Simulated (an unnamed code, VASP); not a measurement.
## Two plane-wave programs on GeSO

File POSCAR:

```
GeSO
1.0
    3.1581354640      0.0000000000      0.0000000000
   -1.5790677320      2.7350255404      0.0000000000
    0.0000000000      0.0000000000     28.6526853976
Ge O S
1 1 1
Direct
    0.0000000000      0.0000000000      0.3200238476
    0.3333333333      0.6666666667      0.3516694159
    0.6666666667      0.3333333333      0.2706267887
```

INCAR.step1

```
SYSTEM = GeSO
PREC     = Accurate       ! precision mode
ENCUT    = 520            ! plane-wave cutoff, eV
EDIFF    = 1E-5           ! SCF threshold, eV
ISMEAR   = 0              ! smearing method
SIGMA    = 0.01           ! smearing width, eV
LREAL    = .FALSE.        ! projectors in reciprocal space
LASPH    = .TRUE.         ! aspherical terms in the spheres
NELM     = 80             ! most SCF steps
ALGO     = Normal         ! electronic algorithm
ISIF     = 2              ! what is computed and relaxed
LWAVE    = .TRUE.         ! write WAVECAR
LDIPOL   = .TRUE.       
IDIPOL   = 3            
DIPOL    = 0.5 0.5 0.314
NBANDS   = 20             ! bands
GGA      = PE             ! functional
```

INCAR.step2

```
SYSTEM = GeSO
PREC     = Accurate       ! precision mode
ENCUT    = 520            ! plane-wave cutoff, eV
EDIFF    = 1E-7           ! SCF threshold, eV
ISMEAR   = 0              ! smearing method
SIGMA    = 0.01           ! smearing width, eV
LREAL    = .FALSE.        ! projectors in reciprocal space
LASPH    = .TRUE.         ! aspherical terms in the spheres
NELM     = 80             ! most SCF steps
ALGO     = Normal         ! electronic algorithm
ISIF     = 2              ! what is computed and relaxed
LWAVE    = .FALSE.        ! write WAVECAR
LCHARG   = .TRUE.         ! write CHGCAR
LDIPOL   = .TRUE.       
IDIPOL   = 3            
DIPOL    = 0.5 0.5 0.314
GGA      = PE             ! functional
LHFCALC  = .TRUE.         ! exact exchange
HFSCREEN = 0.2079         ! screening, 1/A
PRECFOCK = Normal       
LELF     = .TRUE.         ! ELF
LVHAR    = .TRUE.       
LVACPOTAV= .TRUE.       
NBANDS   = 20             ! bands
ISTART   = 1
```

Contents of KPOINTS:

```
Automatic mesh
0
G
  6 6 1
  0 0 0
```

Input for the unnamed code:

```yaml
crystal:
  lattice:
    - [3.158135464, 0.0, 0.0]
    - [-1.579067732, 2.7350255404, 0.0]
    - [0.0, 0.0, 28.6526853976]
  atoms:
    - { symbol: Ge, position: [0.0, 0.0, 0.3200238476] }
    - { symbol: O, position: [0.3333333333, 0.6666666667, 0.3516694159] }
    - { symbol: S, position: [0.6666666667, 0.3333333333, 0.2706267887] }
  periodic: [true, true, false]
kpoints:
  mp_grid: { grid: [6, 6, 1] }
  band_path:
    path: [[0.0, 0.0, 0.0], [0.5, 0.0, 0.0], [0.3333333333, 0.3333333333, 0.0]]
    npoints: 1
hamiltonian:
  xc: hse06
scf:
  occupations: { method: fixed }
  n_extra_bands: 4
output:
  forces: true
  stress: true
  eigenvalues: true
```

Alike in both runs: task single point; functional HSE06; k mesh 6 × 6 × 1; no spin polarisation.

```csv
,VASP,unnamed code
version,VASP 6.6.1,unnamed code
potentials or method,"VASP PAW PBE potentials, release 64 (Ge_d, O, S)","plane waves, PAW"
plane-wave cutoff (eV),520,420
occupations,"gaussian, width 0.01 eV",fixed
valence electrons in the cell,26,26
```

```tsv
	VASP	unnamed code	unnamed code less VASP
gap on the k mesh at the Fermi level (eV)	1.61	1.62	+0.015
rms of the force components (eV/Å)	0.096	0.098	+0.0016
```

Atom by atom the forces differ by 0.031 eV/Å (rms over components). The unnamed code's warnings: stress exchange threshold loose, stress scf threshold loose.

Time and hardware:

|  | unnamed code | VASP |
| --- | --- | --- |
| wall time | 51 s | not given |
| run on | 4 threads | 1 core |
| processor | Arm Neoverse V2 | Intel Xeon Platinum 8375C (Ice Lake) |
| launch command | `dft run input.yaml --threads 4 --pin off --max-ram 5529MiB --backend cpu --events-out ev --progress --plain --runs-dir out` | `mpirun -np 1 vasp_std > vasp.out` |

Each time is that of a single run on a shared host, so it is rough. A time includes anything else that the run computed. The unnamed code was a development build.
